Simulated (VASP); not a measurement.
A run of VASP 6.6.1:

The input INCAR:

```
PREC     = Accurate       # precision mode
ENCUT    = 520            # plane-wave cutoff, eV
EDIFF    = 1E-7           # SCF threshold, eV
ISMEAR   = -1             # smearing method
SIGMA    = 0.005          # smearing width, eV
LREAL    = F              # projectors in reciprocal space
LASPH    = T              # aspherical terms in the spheres
NELM     = 80             # most SCF steps
ALGO     = Normal         # electronic algorithm
ISIF     = 2              # what is computed and relaxed
LWAVE    = F              # write WAVECAR
LCHARG   = T              # write CHGCAR
GGA      = PE             # functional
LELF     = T              # ELF
LVHAR    = T            
NBANDS   = 16             # bands
```

Contents of KPOINTS:

```
regular mesh
0
Gamma
  7 7 5
```

File POSCAR:

```
HgTe
1.0
   -3.0456030000      3.0456030000      1.5594100000
    3.0456030000     -3.0456030000      1.5594100000
    3.0456030000      3.0456030000     -1.5594100000
Hg Te
1 1
Direct
    0.7586440000      0.2543250000      0.5043020000
   -0.0049470000     -0.0030370000     -0.0017520000
```

Potentials or basis: VASP PAW PBE potentials, release 64 (Hg, Te).

The run is started by

```bash
$ cat potpaw_PBE.64/Hg/POTCAR potpaw_PBE.64/Te/POTCAR > POTCAR
$ mpirun -np 1 vasp_std > vasp.out
```

Hardware: 1 thread of Intel(R) Xeon(R) Platinum 8259CL CPU @ 2.50GHz (Skylake/Cascade Lake), with other jobs on the host.

How long does it take, and how much memory?

Wall time 110 s on 1 thread of Intel(R) Xeon(R) Platinum 8259CL CPU @ 2.50GHz (Skylake/Cascade Lake), with other jobs on the host, peak memory 0.28 GiB. Counts: scf iterations 14, k points 123.
